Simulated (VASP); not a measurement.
Write the native input for VASP 6.6.1 that does the following.

- Task: single point
- Functional: PBE
- Potentials or basis: VASP PAW PBE potentials, release 64 (Ca_sv, I)
- Cutoff: 500 eV
- k mesh: 6 × 6 × 4
- Occupations: gaussian, width 0.1 eV
- Spin: no spin polarisation
- Dipole correction: no
- Further INCAR settings: ALGO = Normal; EDIFF = 1e-06; NBANDS = 16

The structure of CaI lies in POSCAR:

```
CaI
1.0
    4.3588334650      0.0000000000      0.0000000000
   -2.1794167325      3.7748605116      0.0000000000
    0.0000000000      0.0000000000      5.9572301676
Ca I
1 1
Direct
    0.0000000000      0.0000000000      0.0000000000
    0.0000000000      0.0000000000      0.5000000000
```

The cell was generated, and may not be a known phase.

One way to write it, as run:

INCAR

```
PREC = Accurate
ENCUT = 500
EDIFF = 1E-6
ISMEAR = 0
SIGMA = 0.1
LREAL = False
LASPH = True
NELM = 120
ALGO = Normal
ISIF = 2
LWAVE = False
LCHARG = False
GGA = PE
NBANDS = 16
GGA_COMPAT = False
```

KPOINTS

```
regular mesh
0
Gamma
  6 6 4
```

Potentials or basis: VASP PAW PBE potentials, release 64 (Ca_sv, I).

The run is started by

```console
$ cat potpaw_PBE.64/Ca_sv/POTCAR potpaw_PBE.64/I/POTCAR > POTCAR
$ mpirun -np 1 vasp_std > vasp.out
```

Results of the run:

The pressure is 0.3 GPa and the band gap on the k mesh is zero (an odd number of electrons rules out a gap without spin polarisation).

Caveat: spin-orbit coupling is left out, which moves the levels of the heavy elements; an odd number of electrons without spin polarisation forces a metal; a magnetic or distorted state may lie lower.

Run time: 15 s on 1 thread of Intel Xeon 8481C (shared host), peak memory 0.22 GiB.
